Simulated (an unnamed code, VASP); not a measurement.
# Cu3Ni2: VASP beside the unnamed code

```
Cu Ni
1.0
     1.27354    0.73528   10.39844
    -1.27354    0.73528   10.39844
     0.00000   -1.47056   10.39844
Cu Ni
3 2
Direct
  0.10000 0.10000 0.10000
  0.90000 0.90000 0.90000
  0.50000 0.50000 0.50000
  0.70000 0.70000 0.70000
  0.30000 0.30000 0.30000
```

Alike in both runs: task single point; functional PBE; k mesh 6 × 6 × 6; occupations gaussian, width 0.1 eV; collinear spin.

|  | VASP | unnamed code |
| --- | --- | --- |
| version | VASP 6.6.1 | unnamed code |
| potentials or method | VASP PAW PBE potentials, release 64 (Cu, Ni) | scalar-relativistic, plane waves, PAW |
| plane-wave cutoff (eV) | 520 | 420 |
| valence electrons in the cell | 53 | 93 |

```csv
,VASP,unnamed code,unnamed code less VASP
gap on the k mesh at the Fermi level (eV),none,none,-
pressure (GPa),-2.8,-3.2,-0.39
"traceless stress, the component that is largest in VASP (GPa)",0.17,0.13,-0.038
rms of the force components (eV/Å),0.138,0.136,-0.0021
net moment per atom (μB),0.13,0.13,+0.005
size of the moment on the site where the two differ most (μB),0.37,0.40,+0.027
```

Site moments also hang on the region over which each program counts them. Atom by atom the forces differ by 0.005 eV/Å (rms over components). A gap of «none» marks a metal or a gap that the smearing closes. With one functional, cell and mesh, what is left measures potentials, basis and numerics. VASP's potentials hold 53 valence electrons a cell and the unnamed code's 93, so a difference there can come from the potentials and not from the codes.

The k mesh is coarse, so the values compare programs but aren't converged.

Time and hardware:

- unnamed code: 9.9 s of wall time on 4 threads of an Arm Neoverse V1, started by `dft run input.yaml --threads 4 --pin off --max-ram 8192MiB --backend cpu --events-out ev --progress --plain --runs-dir out`.

Each time is that of a single run on a shared host, so it is rough. A run may also have computed things that aren't shown. The unnamed code was a development build. These times show the scale of the cost.
